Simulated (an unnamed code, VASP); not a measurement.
**Two plane-wave programs on TiO2**

The input INCAR:

```
SYSTEM = TiO2
ALGO = Normal ; EDIFF = 1E-6
ENCUT = 520 ; GGA = RP
ISIF = 2 ; ISMEAR = -1
LASPH = .True. ; LCHARG = .True.
LELF = .True. ; LREAL = .False.
LVHAR = .True. ; LWAVE = .False.
NBANDS = 60 ; NELM = 60
PREC = Accurate ; SIGMA = 0.05
```

The input KPOINTS:

```
k-points
0
Gamma
  8 8 4
  0 0 0
```

File POSCAR:

```
TiO2
1.0
    6.0279587373     -1.8450195788      0.0000000000
    6.0279587373      1.8450195788      0.0000000000
   -1.8889614683      0.0000000000      6.1997680296
Ti O
4 8
Direct
    0.9000710000      0.9000710000      0.2896020000
    0.1952860000      0.1952860000      0.2837620000
    0.0999290000      0.0999290000      0.7103980000
    0.8047140000      0.8047140000      0.7162380000
    0.3619310000      0.3619310000      0.2933970000
    0.2634885000      0.2634885000      0.6525000000
    0.8671885000      0.8671885000      0.9952910000
    0.7365115000      0.7365115000      0.3475000000
    0.9416475000      0.9416475000      0.6300210000
    0.1328115000      0.1328115000      0.0047090000
    0.6380690000      0.6380690000      0.7066030000
    0.0583525000      0.0583525000      0.3699790000
```

Contents of input.yaml:

```yaml
crystal:
  lattice:
    - [6.0279587373, -1.8450195788, 0.0]
    - [6.0279587373, 1.8450195788, 0.0]
    - [-1.8889614683, 0.0, 6.1997680296]
  atoms:
    - { symbol: Ti, position: [0.900071, 0.900071, 0.289602] }
    - { symbol: Ti, position: [0.195286, 0.195286, 0.283762] }
    - { symbol: Ti, position: [0.099929, 0.099929, 0.710398] }
    - { symbol: Ti, position: [0.804714, 0.804714, 0.716238] }
    - { symbol: O, position: [0.361931, 0.361931, 0.293397] }
    - { symbol: O, position: [0.2634885, 0.2634885, 0.6525] }
    - { symbol: O, position: [0.8671885, 0.8671885, 0.995291] }
    - { symbol: O, position: [0.7365115, 0.7365115, 0.3475] }
    - { symbol: O, position: [0.9416475, 0.9416475, 0.630021] }
    - { symbol: O, position: [0.1328115, 0.1328115, 0.004709] }
    - { symbol: O, position: [0.638069, 0.638069, 0.706603] }
    - { symbol: O, position: [0.0583525, 0.0583525, 0.369979] }
hamiltonian:
  xc: rpbe
  pseudopotentials: { kind: paw }
kpoints:
  mp_grid: { grid: [8, 8, 4] }
scf:
  occupations: { method: fermi_dirac, width: 0.05 }
output:
  forces: true
  stress: true
  eigenvalues: true
```

Alike in both runs: task single point; functional RPBE; k mesh 8 × 8 × 4; occupations fermi-dirac, width 0.05 eV; no spin polarisation.

|  | VASP | unnamed code |
| --- | --- | --- |
| version | VASP 6.6.1 | unnamed code |
| potentials or method | VASP PAW PBE potentials, release 64 (Ti_sv, O) | unnamed-code PAW |
| plane-wave cutoff (eV) | 520 | 420 |
| valence electrons in the cell | 96 | 96 |

The unnamed code gave:

```
gap on the k mesh at the Fermi level (eV)                     : 3.00
least direct gap on the mesh (eV)                             : 3.18
pressure (GPa)                                                : 16.9
traceless stress, the component that is largest in VASP (GPa) : 0.68
rms of the force components (eV/Å)                            : 0.143
```

Problem. Which values does VASP return?

Solution. gap on the k mesh at the Fermi level (eV): 2.98; least direct gap on the mesh (eV): 3.16; pressure (GPa): 17.4; traceless stress, the component that is largest in VASP (GPa): 0.68; rms of the force components (eV/Å): 0.156.

VASP's potentials were made for PBE, not for RPBE. Atom by atom the forces differ by 0.015 eV/Å (rms over components).

Cost of the runs:

|  | VASP | unnamed code |
| --- | --- | --- |
| wall time | not given | 39 s |
| run on | 1 core | 2 threads |
| processor | Intel Xeon 8259CL | Intel Xeon at 2.5 GHz (Skylake/Cascade Lake) |
| launch command | `mpirun -np 1 vasp_std > vasp.out` | `dft run input.yaml --threads 2 --pin off --max-ram 5120MiB --backend cpu --events-out ev --progress --plain --runs-dir out` |

Each run was timed once on a host shared with other jobs, which can slow it. A time includes anything else that the run computed. The unnamed code was a development build.
